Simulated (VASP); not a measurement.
AlCo (rocksalt type):

```
Co Al
1.0
     0.00000    2.41380    2.41380
     2.41380    0.00000    2.41380
     2.41380    2.41380    0.00000
Co Al
1 1
Direct
  0.00000 0.00000 0.00000
  0.50000 0.50000 0.50000
```

- Program: VASP 6.6.1
- Task: relaxation of cell and atoms
- Functional: PBE
- Potentials or basis: VASP PAW PBE potentials, release 64 (Co, Al)
- Cutoff: 600 eV
- k mesh: 14 × 14 × 14
- Occupations: fermi-dirac, width 0.08 eV
- Spin: no spin polarisation

At the start: pressure -2.7 GPa; volume 14.06 Å³/atom.

Where does the relaxation end?

Over 3 steps the energy falls by 2.9 meV/atom and the volume is 13.73 Å³/atom (-2.4 %); space group Fm-3m (No. 225, to 0.1 Å) before and after.

The path:
```csv
step,energy change (eV),largest force (eV/Å),pressure (GPa),volume (Å³)
1,0.0000,0.0000,-2.73,28.13
2,-0.0045,0.0000,1.35,27.16
3,-0.0058,0.0000,0.00,27.46
```

Final structure:
```
CELL_PARAMETERS angstrom
0.00000 2.39464 2.39464
2.39464 0.00000 2.39464
2.39464 2.39464 0.00000
ATOMIC_POSITIONS crystal
Co 0.00000 0.00000 0.00000
Al 0.50000 0.50000 0.50000
```

Caveat: the run has no spin polarisation.

The PBE cell relaxation behind this (2 atoms in its input) took 48 s of wall time on one MPI rank of Intel Xeon 6975P-C (Granite Rapids). The command was `mpirun -np 1 vasp_std > vasp.out`. The host was shared, so the time is rough.
